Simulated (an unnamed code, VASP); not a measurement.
## Ta: VASP beside the unnamed code

```xyz
1
Lattice="-1.6050 1.6050 1.6050 1.6050 -1.6050 1.6050 1.6050 1.6050 -1.6050" Properties=species:S:1:pos:R:3 pbc="T T T"
Ta    0.0000    0.0000    0.0000
```

Alike in both runs: task single point; functional r2SCAN; k mesh 18 × 18 × 18; occupations fermi-dirac, width 0.1 eV; no spin polarisation.

|  | VASP | unnamed code |
| --- | --- | --- |
| version | VASP 6.6.1 | unnamed code |
| potentials or method | VASP PAW PBE potentials, release 64 (Ta_pv) | scalar-relativistic, plane waves, PAW |
| plane-wave cutoff (eV) | 520 | 500 |
| valence electrons in the cell | 11 | 13 |

VASP gave:

```
gap on the k mesh at the Fermi level (eV) : none
pressure (GPa)                            : 21.8
```

**Question.** Estimate the unnamed code's values.

**Answer.** gap on the k mesh at the Fermi level (eV): none; pressure (GPa): 20.8.

VASP's potentials were made for PBE, not for r2SCAN. A gap of «none» marks a metal or a gap that the smearing closes. VASP's potentials hold 11 valence electrons a cell and the unnamed code's 13, so a difference there can come from the potentials and not from the codes.

Spin-orbit coupling is off throughout.

How long it took:

|  | VASP | unnamed code |
| --- | --- | --- |
| wall time | not given | 6.1 s |
| run on | 1 core | 1 thread |
| processor | AMD EPYC 7R13 (Zen 3) | Arm Neoverse V2 |
| launch command | `mpirun -np 1 vasp_std > vasp.out` | `dft run input.yaml --threads 1 --pin off --max-ram 2560MiB --backend cpu --events-out ev --progress --plain --runs-dir out` |

Each run was timed once on a host shared with other jobs, which can slow it. A run may also have computed things that aren't shown. The unnamed code was a development build.
